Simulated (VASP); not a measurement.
Input of a VASP 6.6.1 run:

Contents of POSCAR:

```
Mg2BeS3
1.0
    5.7984597599     -3.3455105439      0.0000000000
    5.7984597599      3.3455105439      0.0000000000
    0.0000000000      0.0000000000      6.1337006430
Mg Be S
4 2 6
Direct
    0.4888516806      0.8340839998      0.9983579375
    0.5111483194      0.1659160002      0.4983579375
    0.1659160002      0.5111483194      0.9983579375
    0.8340839998      0.4888516806      0.4983579375
    0.1559791056      0.8440208944      0.4954658061
    0.8440208944      0.1559791056      0.9954658061
    0.1661090979      0.5340104355      0.5968206720
    0.4659895645      0.8338909021      0.5968206720
    0.8690968861      0.1309031139      0.6461769750
    0.8338909021      0.4659895645      0.0968206720
    0.5340104355      0.1661090979      0.0968206720
    0.1309031139      0.8690968861      0.1461769750
```

INCAR.step1

```
SYSTEM = Mg2BeS3
PREC = Accurate ; ENCUT = 660
ISMEAR = 0 ; SIGMA = 0.02
LREAL = .False. ; LASPH = .True.
NELM = 120 ; NBANDS = 36
GGA = PE ; ALGO = Normal
EDIFF = 1E-5 ; LWAVE = .True.
LCHARG = .False. ; GGA_COMPAT = .False.
```

File INCAR.step2:

```
SYSTEM = Mg2BeS3
PREC = Accurate ; ENCUT = 660
EDIFF = 1E-6 ; ISMEAR = 0
SIGMA = 0.02 ; LREAL = .False.
LASPH = .True. ; NELM = 120
ALGO = Normal ; ISIF = 2
LWAVE = .False. ; LCHARG = .False.
METAGGA = R2SCAN ; LMIXTAU = .True.
NBANDS = 36 ; ISTART = 1
GGA_COMPAT = .False.
```

The input KPOINTS:

```
Automatic mesh
0
Gamma
  4 4 4
  0 0 0
```

Potentials or basis: VASP PAW PBE potentials, release 64 (Mg, Be, S).

Command:

```console
$ cat potpaw_PBE.64/Mg/POTCAR potpaw_PBE.64/Be/POTCAR potpaw_PBE.64/S/POTCAR > POTCAR
$ cp INCAR.step1 INCAR
$ mpirun -np 1 vasp_std > vasp.out
$ cp INCAR.step2 INCAR
$ mpirun -np 1 vasp_std > vasp.out
```

Problem. What does it give for the largest force?

Solution. 0.138 eV/Å.

Problem. Estimate the band gap on the k mesh.

Solution. 4.42 eV.

Forces in eV/Å, atoms in the order of the input:
```
Mg   0.004 -0.003 -0.011
Mg  -0.004  0.003 -0.011
Mg  -0.004 -0.003 -0.011
Mg   0.004  0.003 -0.011
Be   0.000  0.003 -0.004
Be   0.000 -0.003 -0.004
S   -0.109 -0.062  0.056
S    0.109 -0.062  0.056
S    0.000  0.104 -0.084
S    0.109  0.062  0.056
S   -0.109  0.062  0.056
S    0.000 -0.104 -0.084
```

Caveat: the PAW data sets were made with another functional, which shifts forces and pressure a little. A k mesh can miss the band edges.

Run time: the r2SCAN single point behind this (12 atoms in its input) took 14 min (wall time) on one MPI rank of virtual AMD Turin. The host was shared with other jobs, which can slow a run.
